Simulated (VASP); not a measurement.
# CoSi2 in VASP: single point with PBE

Aim: the single point of CoSi2 with PBE.

Program: VASP 6.6.1. These are calculated values, not measurements. Logs are shortened: lines on timing, memory, paths and dates and some standing lists are left out, and cuts for length are marked.

## (1) The cell of the first run

The cell holds a slab with vacuum, 6 atoms: a = 3.617 Å, b = 3.617 Å, c = 28.368 Å, α = 90.00°, β = 90.00°, γ = 120.00°.

## (2) Single point, PBE

INCAR reads:

```
ALGO = Normal
DIPOL = 0.5 0.5 0.700
EDIFF = 1E-6
ENCUT = 520
GGA = PE
GGA_COMPAT = F
IDIPOL = 3
ISIF = 2
ISMEAR = 1
LASPH = T
LCHARG = T
LDIPOL = T
LELF = T
LREAL = F
LVACPOTAV = T
LVHAR = T
LWAVE = F
NBANDS = 26
NELM = 120
NELMDL = -8
PREC = Accurate
SIGMA = 0.1
```

KPOINTS reads:

```
k-points
0
Gamma
  12 12 1
```

POSCAR reads:

```
CoSi2
1.0
    3.6174699743      0.0000000000      0.0000000000
   -1.8087349871      3.1328208952      0.0000000000
    0.0000000000      0.0000000000     28.3676978776
Si Co
4 2
Direct
    0.3333333333      0.6666666667      0.6168181600
    0.6666666667      0.3333333333      0.6745876601
    0.0000000000      0.0000000000      0.7254287164
    0.3333333333      0.6666666667      0.7837939793
    0.0000000000      0.0000000000      0.6416957501
    0.6666666667      0.3333333333      0.7566011667
```

Potentials or basis: VASP PAW PBE potentials, release 64 (Si, Co).

On the command line:

```
cat potpaw_PBE.64/Si/POTCAR potpaw_PBE.64/Co/POTCAR > POTCAR
mpirun -np 1 vasp_std > vasp.out
```

OUTCAR:

```text
EDIFF = 1E-6
   ENCUT = 520
   GGA = PE
   ISIF = 2
   ISMEAR = 1
   LASPH = T
   LREAL = F
   NELM = 120
   NELMDL = -8
   PREC = Accurate

 ion  position               nearest neighbor table
   1  0.333  0.667  0.617-   5 2.20   5 2.20   5 2.20   2 2.65   2 2.65   2 2.65
   2  0.667  0.333  0.675-   5 2.29   5 2.29   5 2.29   6 2.33   3 2.54   3 2.54   3 2.54   1 2.65
                             1 2.65   1 2.65
   3  0.000  0.000  0.725-   6 2.27   6 2.27   6 2.27   5 2.38   2 2.54   2 2.54   2 2.54   4 2.67
                             4 2.67   4 2.67
   4  0.333  0.667  0.784-   6 2.23   6 2.23   6 2.23   3 2.67   3 2.67   3 2.67
   5  0.000  0.000  0.642-   1 2.20   1 2.20   1 2.20   2 2.29   2 2.29   2 2.29   3 2.38
   6  0.667  0.333  0.757-   4 2.23   4 2.23   4 2.23   3 2.27   3 2.27   3 2.27   2 2.33

  LATTYP: Found a hexagonal cell.
 ALAT       =     3.6174699743
 C/A-ratio  =     7.8418613227

  Lattice vectors:

 A1 = (   3.6174699743,   0.0000000000,   0.0000000000)
 A2 = (  -1.8087349871,   3.1328208952,   0.0000000000)
 A3 = (   0.0000000000,   0.0000000000,  28.3676978776)

Analysis of symmetry for initial positions (statically):
=====================================================================
 Subroutine PRICEL returns:
 Original cell was already a primitive cell.

 Routine SETGRP: Setting up the symmetry group for a
 hexagonal supercell.

 Subroutine GETGRP returns: Found  6 space group operations
 (whereof  6 operations were pure point group operations)
 out of a pool of 24 trial point group operations.

The static configuration has the point symmetry C_3v.

Analysis of symmetry for dynamics (positions and initial velocities):
=====================================================================
 Subroutine PRICEL returns:
 Original cell was already a primitive cell.

 Routine SETGRP: Setting up the symmetry group for a
 hexagonal supercell.

 Subroutine GETGRP returns: Found  6 space group operations
 (whereof  6 operations were pure point group operations)
 out of a pool of 24 trial point group operations.

The dynamic configuration has the point symmetry C_3v.

 Subroutine INISYM returns: Found  6 space group operations
 (whereof  6 operations are pure point group operations),
 and found     1 'primitive' translations

----------------------------------------------------------------------------------------

                                     Primitive cell

  volume of cell :     321.4879

  direct lattice vectors                    reciprocal lattice vectors
     3.617469974  0.000000000  0.000000000     0.276436296  0.159600570  0.000000000
    -1.808734987  3.132820895  0.000000000     0.000000000  0.319201140  0.000000000
     0.000000000  0.000000000 28.367697878     0.000000000  0.000000000  0.035251362

  length of vectors
     3.617469974  3.617469974 28.367697878     0.319201140  0.319201140  0.035251362

  position of ions in fractional coordinates (direct lattice)
     0.333333333  0.666666667  0.616818160
     0.666666667  0.333333333  0.674587660
     0.000000000  0.000000000  0.725428716
     0.333333333  0.666666667  0.783793979
     0.000000000  0.000000000  0.641695750
     0.666666667  0.333333333  0.756601167

  ion indices of the primitive-cell ions
   primitive index   ion index
                 1           1
                 2           2
                 3           3
                 4           4
                 5           5
                 6           6

----------------------------------------------------------------------------------------

 KPOINTS: k-points

Automatic generation of k-mesh.
 Grid dimensions read from file:
 generate k-points for:   12   12    1

 Generating k-lattice:

  Cartesian coordinates                     Fractional coordinates (reciprocal lattice)
     0.023036358  0.013300047  0.000000000     0.083333333 -0.000000000  0.000000000
     0.000000000  0.026600095  0.000000000     0.000000000  0.083333333  0.000000000
     0.000000000  0.000000000  0.035251362     0.000000000  0.000000000  1.000000000

  Length of vectors
     0.026600095  0.026600095  0.035251362

  Shift w.r.t. Gamma in fractional coordinates (k-lattice)
     0.000000000  0.000000000  0.000000000

 Subroutine IBZKPT returns following result:
 ===========================================

 Found     19 irreducible k-points:

 Following reciprocal coordinates:
            Coordinates               Weight
  0.000000  0.000000  0.000000      1.000000
  0.083333  0.000000  0.000000      6.000000
  0.166667 -0.000000  0.000000      6.000000
  0.250000 -0.000000  0.000000      6.000000
  0.333333 -0.000000  0.000000      6.000000
  0.416667 -0.000000  0.000000      6.000000
[... 11 lines left out ...]
  0.333333  0.250000  0.000000     12.000000
  0.333333  0.333333  0.000000      2.000000
   k-points           NKPTS =     19   k-points in BZ     NKDIM =     19   number of bands    NBANDS=     26
   number of dos      NEDOS =    301   number of ions     NIONS =      6
   total plane-waves  NPLWV = 169344
   dimension x,y,z NGX =    28 NGY =   28 NGZ =  216
   dimension x,y,z NGXF=    56 NGYF=   56 NGZF=  432
   ions per type =               4   2
   NGX,Y,Z   is equivalent  to a cutoff of  12.87, 12.87, 12.66 a.u.
   NGXF,Y,Z  is equivalent  to a cutoff of  25.74, 25.74, 25.32 a.u.
 SYSTEM =  unknown system
   PREC   = accura    normal or accurate (medium, high low for compatibility)
   ISTART =      0    job   : 0-new  1-cont  2-samecut
   ICHARG =      2    charge: 1-file 2-atom 10-const
   ISPIN  =      1    spin polarized calculation?
   LNONCOLLINEAR =      F non collinear calculations
   LSORBIT =      F    spin-orbit coupling
   LASPH  =      T    aspherical Exc in radial PAW
   ENCUT  =  520.0 eV  38.22 Ry    6.18 a.u.   6.73  6.73 52.75*2*pi/ulx,y,z
   NELM   =    120;   NELMIN=  2; NELMDL= -8     # of ELM steps
   EDIFF  = 0.1E-05   stopping-criterion for ELM
   LREAL  =      F    real-space projection
   EDIFFG = 0.1E-04   stopping-criterion for IOM
   NSW    =      0    number of steps for IOM
   IBRION =     -1    ionic relax: 0-MD 1-quasi-New 2-CG
   NFREE  =      0    steps in history (QN), initial steepest desc. (CG)
   ISIF   =      2    stress and relaxation
   ISYM   =      2    0-nonsym 1-usesym 2-fastsym
   POTIM  = 0.5000    time-step for ionic-motion
   TEBEG  =    0.0;   TEEND  =   0.0 temperature during run
   PSTRESS=    0.0 pullay stress
   NELECT =      34.0000    total number of electrons
   NUPDOWN=      -1.0000    fix difference up-down
   EMIN   =  10.00;   EMAX   =-10.00  energy-range for DOS
   EFERMI =   0.00;   METHOD = LEGACY
   ISMEAR =     1;   SIGMA  =   0.10  broadening in eV -4-tet -1-fermi 0-gaus
   EFERMI_NEDOS =   21; number of points for ismear=-14 and -15
   IALGO  =     38    algorithm
   IMIX   =      4    mixing-type and parameters
     AMIX     =   0.40;   BMIX     =  1.00
     AMIX_MAG =   1.60;   BMIX_MAG =  1.00
  volume/ion in A,a.u.               =      53.58       361.58
  Fermi-wavevector in a.u.,A,eV,Ry     =   0.774188  1.463003  8.154878  0.599367
  Thomas-Fermi vector in A             =   1.876191
   LORBIT       =      0    0 simple, 1 ext, 2 COOP (PROOUT), +10 PAW based schemes
   GGA     = PE    functional components
   LHFCALC =     F    Hartree Fock is set to
   AEXX    =    0.0000 exact exchange contribution
   IVDW    =     0    specifies the selected vdW correction
   LEPSILON=     F    determine dielectric tensor
   LRPA    =     F    only Hartree local field effects (RPA)
 non-spin polarized calculation
 Methfessel and Paxton  Order N= 1 SIGMA  =   0.10
  energy-cutoff  :      520.00
  volume of cell :      321.49
 maximum number of plane-waves:      8690
 NGX is ok and might be reduce to    28
   NGX = 13   NGY = 13   NGZ =105

 number of electron      33.9999997 magnetization

 dipolmoment           0.000000      0.000000     -0.013281 electrons x Angstroem

 Free energy of the ion-electron system (eV)
  ---------------------------------------------------
  ext. energy  EPLUGINS =         0.00000000
  ---------------------------------------------------
  free energy    TOTEN  =       -36.22802647 eV

  energy without entropy =      -36.22309275  energy(sigma->0) =      -36.22638190

 E-fermi :  -1.3893     XC(G=0):  -3.3904

 val. band max:       -1.3894979137   @ k =   0.2500  -0.0000   0.0000
 cond. band min:      -1.3738940346   @ k =   0.1667   0.0833   0.0000
 fundamental gap:      0.0156038791
 Fermi energy:        -1.3893125292

 k-point     1 :       0.0000    0.0000    0.0000
  band No.  band energies     occupation
      1     -14.2662      2.00000
      2     -12.0908      2.00000
      3      -9.0616      2.00000
      4      -5.2566      2.00000
      5      -5.1703      2.00000
      6      -5.1703      2.00000
[... 18 lines left out ...]
     25       3.4144      0.00000
     26       3.4144      0.00000

 k-point     2 :       0.0833    0.0000    0.0000
  band No.  band energies     occupation
      1     -14.1646      2.00000
      2     -11.9876      2.00000
      3      -8.9938      2.00000
      4      -5.6373      2.00000
      5      -5.1576      2.00000
      6      -5.0630      2.00000
[... 18 lines left out ...]
     25       3.7489      0.00000
     26       3.7818      0.00000

 k-point     3 :       0.1667   -0.0000    0.0000
  band No.  band energies     occupation
      1     -13.8617      2.00000
      2     -11.6816      2.00000
      3      -8.8036      2.00000
      4      -6.2420      2.00000
      5      -5.4103      2.00000
      6      -5.1159      2.00000
[... 427 lines left out ...]
 k-point    18 :       0.3333    0.2500    0.0000
  band No.  band energies     occupation
      1     -10.8064      2.00000
      2      -9.7602      2.00000
      3      -8.9139      2.00000
      4      -8.7072      2.00000
      5      -6.7773      2.00000
      6      -6.1176      2.00000
[... 18 lines left out ...]
     25       4.7709      0.00000
     26       5.6495      0.00000

 k-point    19 :       0.3333    0.3333    0.0000
  band No.  band energies     occupation
      1     -10.0674      2.00000
      2     -10.0651      2.00000
      3      -9.2971      2.00000
      4      -8.5755      2.00000
      5      -6.4916      2.00000
      6      -6.4696      2.00000
[... 18 lines left out ...]
     25       4.9908      0.00000
     26       6.2486      0.00000

------------------------ aborting loop because EDIFF is reached ----------------------------------------

  FORCE on cell =-STRESS in cart. coord.  units (eV):
  Direction    XX          YY          ZZ          XY          YZ          ZX
  --------------------------------------------------------------------------------------
  -------------------------------------------------------------------------------------
  Total        5.7124428      5.7124428      0.5511462      0.0000000      0.0000000      0.0000000
  in kB       28.4687142     28.4687142      2.7467102      0.0000000      0.0000000      0.0000000
  external PRESSURE =      19.8947129 kB  Pullay stress =       0.0000000 kB

 VOLUME and BASIS-vectors are now :
 -----------------------------------------------------------------------------
  energy-cutoff  :      520.00
  volume of cell :      321.49
      direct lattice vectors                 reciprocal lattice vectors
     3.617469974  0.000000000  0.000000000     0.276436296  0.159600570  0.000000000
    -1.808734987  3.132820895  0.000000000     0.000000000  0.319201140  0.000000000
     0.000000000  0.000000000 28.367697878     0.000000000  0.000000000  0.035251362

 POSITION                                       TOTAL-FORCE (eV/Angst)
 -----------------------------------------------------------------------------------
     -0.00000      2.08855     17.49771         0.000000      0.000000     -0.506014
      1.80873      1.04427     19.13650        -0.000000     -0.000000     -0.285879
      0.00000      0.00000     20.57874        -0.000000     -0.000000     -0.010521
     -0.00000      2.08855     22.23443        -0.000000     -0.000000      0.020007
      0.00000      0.00000     18.20343         0.000000     -0.000000      0.654919
      1.80873      1.04427     21.46303         0.000000     -0.000000      0.127487
 -----------------------------------------------------------------------------------
    total drift:                               -0.000000      0.000000      0.000194

  FREE ENERGIE OF THE ION-ELECTRON SYSTEM (eV)
  ---------------------------------------------------
  free  energy   TOTEN  =       -36.2280264713 eV

  energy  without entropy=      -36.2230927502  energy(sigma->0) =      -36.22638190

 vacuum level on the upper side and lower side of the slab         3.426         3.638
```

It took 7.6 min on 1 thread of Intel Xeon 8481C, shared host; peak memory 0.5 GiB.

Results:

```
Free energy            : -36.2280 eV
Largest force          : 0.655 eV/Å
Band gap on the k mesh : zero (bands 17 and 18 overlap by 2.51 eV)
```

Forces on the atoms (eV/Å):
```
Si   0.000  0.000 -0.506
Si   0.000  0.000 -0.286
Si   0.000  0.000 -0.011
Si   0.000  0.000  0.020
Co   0.000  0.000  0.655
Co   0.000  0.000  0.127
```

Spin polarisation is off, so any magnetic state and its effect on volume and gap are missing.
